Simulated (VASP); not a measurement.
Runs of VASP 6.6.1 on TiAl. The structure is that of space group P4/mmm (No. 123), or close to it. The cells are those of the table. 

| cell | further INCAR settings | gap on the mesh (eV) | pressure (GPa) |
| --- | --- | --- | --- |
| a = 3.242, b = 3.242, c = 2.901 Å, 2 atoms | ALGO = Fast; EDIFF = 1e-06; NBANDS = 14 | none | 0.6 |
| a = 2.823, b = 2.823, c = 3.941 Å, 2 atoms | ALGO = Fast; EDIFF = 1e-07; NBANDS = 14 | none | -3.0 |
| a = 3.336, b = 3.336, c = 2.823 Å, 2 atoms | ALGO = Fast; EDIFF = 1e-07; NBANDS = 14 | none | (a) |
| a = 2.771, b = 2.771, c = 4.090 Å, 2 atoms | ALGO = Fast; EDIFF = 1e-06; NBANDS = 14 | none | -3.0 |
| a = 2.876, b = 2.876, c = 3.798 Å, 2 atoms | ALGO = Fast; EDIFF = 1e-06; NBANDS = 14 | none | -3.2 |

Alike in all rows: task single point; level LDA; potentials or basis VASP PAW LDA potentials, release 64 (Ti_sv, Al); no spin polarisation; k mesh 16 × 16 × 16; cutoff (eV) 520; smearing gaussian 0.15 eV.

Estimate the missing entries.

(a) -2.4.

Caveats: the cell stands under tension (at least some runs); the stress differs along the axes, from -5 to 1 GPa (at least some runs).

A gap of «none» marks levels without a gap at the run's occupations.

Time and hardware: 5 timed runs behind this (LDA single point; inputs of 2 atoms) took 4.6 to 12 min of wall time each (median 8.4 min), on one MPI rank of Intel Xeon 8259CL. Launch command: `mpirun -np 1 vasp_std > vasp.out`. The hosts were shared with other jobs, which can slow a run.
